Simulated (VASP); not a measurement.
Write the native input for VASP 6.6.1 that does the following.

```
Task                   : single point
Functional             : LDA
Potentials or basis    : VASP PAW LDA potentials, release 64 (Mg, O)
Cutoff                 : 600 eV
k mesh                 : 8 × 8 × 6
Occupations            : gaussian, width 0.02 eV
Spin                   : no spin polarisation
Dipole correction      : no
Further INCAR settings : ALGO = Normal; EDIFF = 1e-06; NBANDS = 16
```

The structure of MgO lies in POSCAR:

```
MgO
1.0
    2.8525058686      0.0000000000      0.0000000000
    0.0000000000      2.8525058686      0.0000000000
    0.0000000000      0.0000000000      4.2387315246
Mg O
2 2
Direct
    0.0000000000      0.0000000000      0.0000000000
    0.5000000000      0.5000000000      0.5000000000
    0.5000000000      0.5000000000      0.0000000000
    0.0000000000      0.0000000000      0.5000000000
```

These files were run (other wordings do the same):

INCAR

```
  PREC = Accurate
  ENCUT = 600
  EDIFF = 1E-6
  ISMEAR = 0
  SIGMA = 0.02
  LREAL = F
  LASPH = T
  NELM = 120
  ALGO = Normal
  ISIF = 2
  LWAVE = F
  LCHARG = F
  GGA = CA
  NBANDS = 16
  GGA_COMPAT = F
```

KPOINTS

```
regular mesh
0
Gamma
  8 8 6
```

Potentials or basis: VASP PAW LDA potentials, release 64 (Mg, O).

The run is started by

```bash
$ cat potpaw_LDA.64/Mg/POTCAR potpaw_LDA.64/O/POTCAR > POTCAR
$ mpirun -np 1 vasp_std > vasp.out
```

It gave:

```json
{"Pressure": "6.9 GPa", "Band gap on the k mesh": "5.40 eV"}
```

Caveat: the stress differs along the axes, from -2 to 11 GPa.

Wall time 22 s on 1 thread of Intel(R) Xeon(R) Platinum 8259CL CPU @ 2.50GHz (Skylake/Cascade Lake), with other jobs on the host, peak memory 0.16 GiB.
